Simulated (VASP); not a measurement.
# BN (P6_3mc) in VASP: notebook

BN is run at these levels: LDA; tasks: relaxation of cell and atoms, relaxation of shape and atoms at fixed volume.

Program: VASP 6.6.1. These are calculated values, not measurements. Logs are shortened: lines on timing, memory, paths and dates and some standing lists are left out, and cuts for length are marked.

### Step 1. The cell of the first run

Symmetry: P6_3mc, No. 186, hexagonal system. Conventional cell: a = 2.522 Å, b = 2.522 Å, c = 4.175 Å, α = 90.00°, β = 90.00°, γ = 120.00°. Within 2.1 Å of B (site symmetry 3m) lie 4 N at 1.55 to 1.56 Å. Within 2.1 Å of N (site symmetry 3m) lie 4 B at 1.55 to 1.56 Å.

### Step 2. Relaxation of cell and atoms, LDA

Contents of INCAR:

```
  PREC = Accurate
  ENCUT = 600
  EDIFF = 1E-7
  ISMEAR = 0
  SIGMA = 0.02
  LREAL = F
  LASPH = T
  NELM = 120
  ALGO = Normal
  ISIF = 3
  LWAVE = F
  LCHARG = F
  GGA = CA
  IBRION = 2
  NSW = 100
  EDIFFG = -0.002
  GGA_COMPAT = F
  NELMIN = 4
```

Contents of KPOINTS:

```
Automatic mesh
0
Gamma
  12 12 6
```

Contents of POSCAR:

```
BN
1.0
    2.5224740942      0.0000000000      0.0000000000
   -1.2612370471      2.1845266459      0.0000000000
    0.0000000000      0.0000000000      4.1751807400
B N
2 2
Direct
    0.6666666667      0.3333333333      0.9996955528
    0.3333333333      0.6666666667      0.4996955528
    0.6666666667      0.3333333333      0.6253044472
    0.3333333333      0.6666666667      0.1253044472
```

Potentials or basis: VASP PAW LDA potentials, release 64 (B, N).

On the command line:

```console
$ cat potpaw_LDA.64/B/POTCAR potpaw_LDA.64/N/POTCAR > POTCAR
$ mpirun -np 1 vasp_std > vasp.out
```

OUTCAR:

```text
PREC = Accurate
   ENCUT = 600
   EDIFF = 1E-7
   ISMEAR = 0
   LREAL = F
   LASPH = T
   NELM = 120
   ISIF = 3
   GGA = CA
   IBRION = 2
   NSW = 100
   EDIFFG = -0.002
   NELMIN = 4

 ion  position               nearest neighbor table
   1  0.667  0.333  1.000-   4 1.55   4 1.55   4 1.55   3 1.56
   2  0.333  0.667  0.500-   3 1.55   3 1.55   3 1.55   4 1.56
   3  0.667  0.333  0.625-   2 1.55   2 1.55   2 1.55   1 1.56
   4  0.333  0.667  0.125-   1 1.55   1 1.55   1 1.55   2 1.56

  LATTYP: Found a hexagonal cell.
 ALAT       =     2.5224740942
 C/A-ratio  =     1.6551927132

  Lattice vectors:

 A1 = (   2.5224740942,   0.0000000000,   0.0000000000)
 A2 = (  -1.2612370471,   2.1845266459,   0.0000000000)
 A3 = (   0.0000000000,   0.0000000000,   4.1751807400)

Analysis of symmetry for initial positions (statically):
=====================================================================
 Subroutine PRICEL returns:
 Original cell was already a primitive cell.

 Routine SETGRP: Setting up the symmetry group for a
 hexagonal supercell.

 Subroutine GETGRP returns: Found 12 space group operations
 (whereof  6 operations were pure point group operations)
 out of a pool of 24 trial point group operations.

The static configuration has the point symmetry C_3v.
 The point group associated with its full space group is C_6v.

Analysis of symmetry for dynamics (positions and initial velocities):
=====================================================================
 Subroutine PRICEL returns:
 Original cell was already a primitive cell.

 Routine SETGRP: Setting up the symmetry group for a
 hexagonal supercell.

 Subroutine GETGRP returns: Found 12 space group operations
 (whereof  6 operations were pure point group operations)
 out of a pool of 24 trial point group operations.

The dynamic configuration has the point symmetry C_3v.
 The point group associated with its full space group is C_6v.

 Subroutine INISYM returns: Found 12 space group operations
 (whereof  6 operations are pure point group operations),
 and found     1 'primitive' translations

----------------------------------------------------------------------------------------

                                     Primitive cell

  volume of cell :      23.0070

  direct lattice vectors                    reciprocal lattice vectors
     2.522474094  0.000000000  0.000000000     0.396436182  0.228882537  0.000000000
    -1.261237047  2.184526646  0.000000000     0.000000000  0.457765073  0.000000000
     0.000000000  0.000000000  4.175180740     0.000000000  0.000000000  0.239510589

  length of vectors
     2.522474094  2.522474094  4.175180740     0.457765073  0.457765073  0.239510589

  position of ions in fractional coordinates (direct lattice)
     0.666666667  0.333333333  0.999695553
     0.333333333  0.666666667  0.499695553
     0.666666667  0.333333333  0.625304447
     0.333333333  0.666666667  0.125304447

  ion indices of the primitive-cell ions
   primitive index   ion index
                 1           1
                 2           2
                 3           3
                 4           4

----------------------------------------------------------------------------------------

 KPOINTS: Automatic mesh

Automatic generation of k-mesh.
 Grid dimensions read from file:
 generate k-points for:   12   12    6

 Generating k-lattice:

  Cartesian coordinates                     Fractional coordinates (reciprocal lattice)
     0.033036349  0.019073545  0.000000000     0.083333333  0.000000000  0.000000000
     0.000000000  0.038147089  0.000000000     0.000000000  0.083333333  0.000000000
     0.000000000  0.000000000  0.039918432     0.000000000  0.000000000  0.166666667

  Length of vectors
     0.038147089  0.038147089  0.039918432

  Shift w.r.t. Gamma in fractional coordinates (k-lattice)
     0.000000000  0.000000000  0.000000000

 Subroutine IBZKPT returns following result:
 ===========================================

 Found     76 irreducible k-points:

 Following reciprocal coordinates:
            Coordinates               Weight
  0.000000  0.000000  0.000000      1.000000
  0.083333  0.000000  0.000000      6.000000
  0.166667  0.000000  0.000000      6.000000
  0.250000  0.000000  0.000000      6.000000
  0.333333  0.000000  0.000000      6.000000
  0.416667  0.000000  0.000000      6.000000
[... 16 lines left out ...]
  0.250000  0.000000  0.166667     12.000000
  0.333333  0.000000  0.166667     12.000000
 [... further k-points ...]
   k-points           NKPTS =     76   k-points in BZ     NKDIM =     76   number of bands    NBANDS=     12
   number of dos      NEDOS =    301   number of ions     NIONS =      4
   total plane-waves  NPLWV =  14400
   dimension x,y,z NGX =    20 NGY =   20 NGZ =   36
   dimension x,y,z NGXF=    40 NGYF=   40 NGZF=   72
   ions per type =               2   2
   NGX,Y,Z   is equivalent  to a cutoff of  13.18, 13.18, 14.33 a.u.
   NGXF,Y,Z  is equivalent  to a cutoff of  26.36, 26.36, 28.67 a.u.
 SYSTEM =  unknown system
   PREC   = accura    normal or accurate (medium, high low for compatibility)
   ISTART =      0    job   : 0-new  1-cont  2-samecut
   ICHARG =      2    charge: 1-file 2-atom 10-const
   ISPIN  =      1    spin polarized calculation?
   LNONCOLLINEAR =      F non collinear calculations
   LSORBIT =      F    spin-orbit coupling
   LASPH  =      T    aspherical Exc in radial PAW
   ENCUT  =  600.0 eV  44.10 Ry    6.64 a.u.   5.04  5.04  8.34*2*pi/ulx,y,z
   NELM   =    120;   NELMIN=  4; NELMDL= -5     # of ELM steps
   EDIFF  = 0.1E-06   stopping-criterion for ELM
   LREAL  =      F    real-space projection
   EDIFFG = -.2E-02   stopping-criterion for IOM
   NSW    =    100    number of steps for IOM
   IBRION =      2    ionic relax: 0-MD 1-quasi-New 2-CG
   NFREE  =      1    steps in history (QN), initial steepest desc. (CG)
   ISIF   =      3    stress and relaxation
   ISYM   =      2    0-nonsym 1-usesym 2-fastsym
   POTIM  = 0.5000    time-step for ionic-motion
   TEBEG  =    0.0;   TEEND  =   0.0 temperature during run
   PSTRESS=    0.0 pullay stress
   NELECT =      16.0000    total number of electrons
   NUPDOWN=      -1.0000    fix difference up-down
   EMIN   =  10.00;   EMAX   =-10.00  energy-range for DOS
   EFERMI =   0.00;   METHOD = LEGACY
   ISMEAR =     0;   SIGMA  =   0.02  broadening in eV -4-tet -1-fermi 0-gaus
   EFERMI_NEDOS =   21; number of points for ismear=-14 and -15
   IALGO  =     38    algorithm
   IMIX   =      4    mixing-type and parameters
     AMIX     =   0.40;   BMIX     =  1.00
     AMIX_MAG =   1.60;   BMIX_MAG =  1.00
  volume/ion in A,a.u.               =       5.75        38.81
  Fermi-wavevector in a.u.,A,eV,Ry     =   1.450424  2.740904 28.622990  2.103730
  Thomas-Fermi vector in A             =   2.568038
   LORBIT       =      0    0 simple, 1 ext, 2 COOP (PROOUT), +10 PAW based schemes
   GGA     = CA    functional components
   LHFCALC =     F    Hartree Fock is set to
   AEXX    =    0.0000 exact exchange contribution
   IVDW    =     0    specifies the selected vdW correction
   LEPSILON=     F    determine dielectric tensor
   LRPA    =     F    only Hartree local field effects (RPA)
 conjugate gradient relaxation of ions
 non-spin polarized calculation
 Gauss-broadening in eV      SIGMA  =   0.02
  energy-cutoff  :      600.00
  volume of cell :       23.01
 maximum number of plane-waves:       779
   NGX = 11   NGY = 11   NGZ = 17

--------------------------------------- Ionic step        1  -------------------------------------------

 number of electron      16.0000002 magnetization

 Free energy of the ion-electron system (eV)
  ---------------------------------------------------
  ext. energy  EPLUGINS =         0.00000000
  ---------------------------------------------------
  free energy    TOTEN  =       -38.76038977 eV

  energy without entropy =      -38.76038977  energy(sigma->0) =      -38.76038977

------------------------ aborting loop because EDIFF is reached ----------------------------------------

  FORCE on cell =-STRESS in cart. coord.  units (eV):
  Direction    XX          YY          ZZ          XY          YZ          ZX
  --------------------------------------------------------------------------------------
  -------------------------------------------------------------------------------------
  Total        0.1520325      0.1520325      0.1057490      0.0000000      0.0000000     -0.0000000
  in kB       10.5873587     10.5873587      7.3642326      0.0000000      0.0000000     -0.0000000
  external PRESSURE =       9.5129833 kB  Pullay stress =       0.0000000 kB

 VOLUME and BASIS-vectors are now :
 -----------------------------------------------------------------------------
  energy-cutoff  :      600.00
  volume of cell :       23.01
      direct lattice vectors                 reciprocal lattice vectors
     2.522474094  0.000000000  0.000000000     0.396436182  0.228882537  0.000000000
    -1.261237047  2.184526646  0.000000000     0.000000000  0.457765073  0.000000000
     0.000000000  0.000000000  4.175180740     0.000000000  0.000000000  0.239510589
[... 153 lines left out ...]
 POSITION                                       TOTAL-FORCE (eV/Angst)
 -----------------------------------------------------------------------------------
      1.26237      0.72883      4.17625        -0.000000     -0.000000     -0.002963
     -0.00000      1.45765      2.08752         0.000000      0.000000     -0.002963
      1.26237      0.72883      2.61211        -0.000000      0.000000      0.002963
     -0.00000      1.45765      0.52338         0.000000     -0.000000      0.002963
 -----------------------------------------------------------------------------------
    total drift:                               -0.000000     -0.000000      0.000070

  FREE ENERGIE OF THE ION-ELECTRON SYSTEM (eV)
  ---------------------------------------------------
  free  energy   TOTEN  =       -38.7605563689 eV

  energy  without entropy=      -38.7605563689  energy(sigma->0) =      -38.76055637

--------------------------------------- Ionic step        6  -------------------------------------------

 number of electron      16.0000002 magnetization

 Free energy of the ion-electron system (eV)
  ---------------------------------------------------
  ext. energy  EPLUGINS =         0.00000000
  ---------------------------------------------------
  free energy    TOTEN  =       -38.76055673 eV

  energy without entropy =      -38.76055673  energy(sigma->0) =      -38.76055673

 E-fermi :   8.0007     XC(G=0): -13.2132

 val. band max:        7.8614468931   @ k =   0.0000   0.0000   0.0000
 cond. band min:      12.7685719675   @ k =   0.3333   0.3333   0.0000
 fundamental gap:      4.9071250744
 Fermi energy:         8.0007161637

 k-point     1 :       0.0000    0.0000    0.0000
  band No.  band energies     occupation
      1     -12.6710      2.00000
      2      -8.3428      2.00000
      3      -3.3239      2.00000
      4       5.6768      2.00000
      5       5.6768      2.00000
      6       7.5658      2.00000
      7       7.8614      2.00000
      8       7.8614      2.00000
      9      16.1950      0.00000
     10      16.1950      0.00000
     11      16.4774      0.00000
     12      17.7692      0.00000

 k-point     2 :       0.0833    0.0000    0.0000
  band No.  band energies     occupation
      1     -12.5163      2.00000
      2      -8.2226      2.00000
      3      -3.1717      2.00000
      4       4.9809      2.00000
      5       5.3837      2.00000
      6       7.2881      2.00000
      7       7.4153      2.00000
      8       7.6986      2.00000
      9      15.9676      0.00000
     10      16.5074      0.00000
     11      16.7352      0.00000
     12      18.2322      0.00000
[... 316 lines left out ...]
 k-point    24 :       0.3333    0.0000    0.1667
  band No.  band energies     occupation
      1     -10.1557      2.00000
      2      -7.2651      2.00000
      3      -1.1399      2.00000
      4       0.3381      2.00000
      5       1.8285      2.00000
      6       3.4379      2.00000
      7       5.2796      2.00000
      8       5.8988      2.00000
      9      14.7332      0.00000
     10      16.1745      0.00000
     11      18.7932      0.00000
     12      18.9774      0.00000

 [... further k-points ...]
[... 5 lines left out ...]
  --------------------------------------------------------------------------------------
  -------------------------------------------------------------------------------------
  Total        0.0027699      0.0027699      0.0001713      0.0000000      0.0000000      0.0000000
  in kB        0.1924407      0.1924407      0.0118995      0.0000000      0.0000000      0.0000000
  external PRESSURE =       0.1322603 kB  Pullay stress =       0.0000000 kB

 VOLUME and BASIS-vectors are now :
 -----------------------------------------------------------------------------
  energy-cutoff  :      600.00
  volume of cell :       23.06
      direct lattice vectors                 reciprocal lattice vectors
     2.524695619 -0.000000000 -0.000000000     0.396087351  0.228681139  0.000000000
    -1.262347809  2.186450543  0.000000000     0.000000000  0.457362278  0.000000000
     0.000000000  0.000000000  4.177561168     0.000000000  0.000000000  0.239374113

 POSITION                                       TOTAL-FORCE (eV/Angst)
 -----------------------------------------------------------------------------------
      1.26235      0.72882      4.17630         0.000000      0.000000     -0.000320
     -0.00000      1.45763      2.08752        -0.000000     -0.000000     -0.000320
      1.26235      0.72882      2.61223        -0.000000      0.000000      0.000320
     -0.00000      1.45763      0.52345        -0.000000     -0.000000      0.000320
 -----------------------------------------------------------------------------------
    total drift:                               -0.000000     -0.000000      0.000024

  FREE ENERGIE OF THE ION-ELECTRON SYSTEM (eV)
  ---------------------------------------------------
  free  energy   TOTEN  =       -38.7605567267 eV

  energy  without entropy=      -38.7605567267  energy(sigma->0) =      -38.76055673

 reached required accuracy - stopping structural energy minimisation
```

It used 52 s of CPU time on 1 thread of Intel(R) Xeon(R) Processor (Emerald Rapids) (shared host).

Results:

```yaml
Free_energy: -38.7606 eV
Relaxed_volume: 5.77 Å³/atom
Relaxed_cell: a = 2.525 Å, b = 2.525 Å, c = 4.178 Å, α = 90.00°, β = 90.00°, γ = 120.00°
Space_group_after_relaxing_to_0.1_Å: P6_3mc (No. 186)
Energy_gained_by_relaxing: 0.0 meV/atom
Ionic_steps: 6
Pressure_after_relaxing: 0.0 GPa
Band_gap_on_the_k_mesh: 4.91 eV (least direct gap 8.27 eV)
```

Step by step:
```csv
step,energy change (eV),largest force (eV/Å),pressure (GPa),volume (Å³)
1,0.0000,0.0022,0.95,23.01
2,0.0000,0.0081,-1.04,23.12
3,-0.0002,0.0028,0.00,23.06
4,-0.0002,0.0027,0.01,23.06
5,-0.0002,0.0030,0.01,23.06
6,-0.0002,0.0003,0.01,23.06
```

Final structure:
```
B N
1.0
     2.52470    0.00000    0.00000
    -1.26235    2.18645    0.00000
     0.00000    0.00000    4.17756
B N
2 2
Direct
  0.66667 0.33333 0.99970
  0.33333 0.66667 0.49970
  0.66667 0.33333 0.62530
  0.33333 0.66667 0.12530
```

### Step 3. Relaxation of shape and atoms at fixed volume, LDA (5.23 Å³/atom)

This run uses another cell than the first one, of 5.23 Å³/atom.

Contents of INCAR:

```
PREC = Accurate
ENCUT = 600
EDIFF = 1E-7
ISMEAR = 0
SIGMA = 0.02
LREAL = F
LASPH = T
NELM = 120
ALGO = Normal
ISIF = 4
LWAVE = F
LCHARG = F
IBRION = 2
NSW = 50
EDIFFG = -0.01
GGA_COMPAT = F
NELMIN = 4
```

KPOINTS is that of step 2.

Contents of POSCAR:

```
BN
1.0
    2.4441699333      0.0000000000      0.0000000000
   -1.2220849666      2.1167132534      0.0000000000
    0.0000000000      0.0000000000      4.0466597683
B N
2 2
Direct
    0.6666666667      0.3333333333      0.9994721329
    0.3333333333      0.6666666667      0.4994721329
    0.6666666667      0.3333333333      0.6255278671
    0.3333333333      0.6666666667      0.1255278671
```

Potentials or basis: VASP PAW LDA potentials, release 64 (B, N).

On the command line:

```console
$ cat potpaw_LDA.64/B/POTCAR potpaw_LDA.64/N/POTCAR > POTCAR
$ mpirun -np 1 vasp_std > vasp.out
```

It took 46 s on 1 thread of Intel Xeon (Emerald Rapids), shared host; peak memory 0.13 GiB.

The run converged. Its results:

* Free energy: -38.4684 eV
* Energy gained by relaxing: 0.0 meV/atom
* Ionic steps: 3
* Pressure after relaxing: 46.4 GPa
* Band gap on the k mesh: 4.67 eV (least direct gap 8.69 eV)

Forces in eV/Å, atoms in the order of the input:
```
B    0.000  0.000  0.002
B    0.000  0.000  0.002
N    0.000  0.000 -0.002
N    0.000  0.000 -0.002
```

Stress tensor (GPa, compression positive):
```
46.32  0.00  0.00
 0.00 46.32  0.00
 0.00  0.00 46.60
```

Final structure:
```
B N
1.0
     2.44400    0.00000    0.00000
    -1.22200    2.11657    0.00000
     0.00000    0.00000    4.04721
B N
2 2
Direct
  0.66667 0.33333 0.99933
  0.33333 0.66667 0.49933
  0.66667 0.33333 0.62567
  0.33333 0.66667 0.12566
```

Levels at points of the mesh, in eV from the valence-band top:
| k point | band 4 | band 5 | band 6 | band 7 | band 8 | band 9 | band 10 | band 11 | band 12 |
| --- | --- | --- | --- | --- | --- | --- | --- | --- | --- |
| (0.00, 0.00, 0.00) | -2.41 | -2.41 | -0.39 | 0.00 | 0.00 | 8.71 | 8.71 | 9.11 | 11.15 |
| (0.50, 0.00, 0.00) | -8.55 | -7.64 | -5.66 | -5.15 | -2.39 | 7.05 | 8.13 | 11.04 | 12.37 |
| (0.00, 0.00, 0.50) | -6.28 | -1.34 | -1.34 | -1.34 | -1.34 | 10.43 | 10.43 | 10.43 | 10.52 |
| (0.50, 0.00, 0.50) | -11.09 | -4.29 | -4.29 | -4.04 | -4.04 | 6.90 | 6.90 | 10.78 | 10.78 |

A k mesh can miss the band edges.
